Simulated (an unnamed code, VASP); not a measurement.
One calculation of AlAs, two programs

```xyz
2
Lattice="0.0000 2.8491 2.8491 2.8491 0.0000 2.8491 2.8491 2.8491 0.0000" Properties=species:S:1:pos:R:3 pbc="T T T"
As    4.2737    4.2737    4.2737
Al    0.0000    0.0000    0.0000
```

Alike in both runs: task single point; functional LDA; k mesh 8 × 8 × 8; occupations fermi-dirac, width 0.05 eV; no spin polarisation.

|  | VASP | unnamed code |
| --- | --- | --- |
| version | VASP 6.6.1 | unnamed code |
| potentials or method | VASP PAW LDA potentials, release 64 (As, Al) | JTH PAW LDA |
| plane-wave cutoff (eV) | 500 | 1350 |
| valence electrons in the cell | 8 | 18 |

The unnamed code gave:

| Item | Value |
| --- | --- |
| gap on the k mesh at the Fermi level (eV) | 1.38 |
| least direct gap on the mesh (eV) | 1.69 |
| pressure (GPa) | -2.6 |

**Question.** Estimate VASP's values.

**Answer.** gap on the k mesh at the Fermi level (eV): 1.37; least direct gap on the mesh (eV): 1.73; pressure (GPa): -2.3.

LDA's correlation is that of Perdew and Zunger in VASP and of Perdew and Wang (1992) in the unnamed code. VASP's potentials hold 8 valence electrons a cell and the unnamed code's 18, so a difference there can come from the potentials and not from the codes.

Time and hardware:

|  | VASP | unnamed code |
| --- | --- | --- |
| wall time | not given | 13 s |
| run on | 1 core | 2 threads |
| processor | Intel Xeon 8259CL | Intel Xeon at 2.5 GHz (Skylake/Cascade Lake) |
| launch command | `mpirun -np 1 vasp_std > vasp.out` | `dft run input.yaml --threads 2 --pin off --max-ram 5120MiB --backend cpu --events-out ev --progress --plain --runs-dir out` |

Each time is that of a single run on a host shared with other jobs, which can slow it. A run may also have computed things that aren't shown. The unnamed code was a development build.
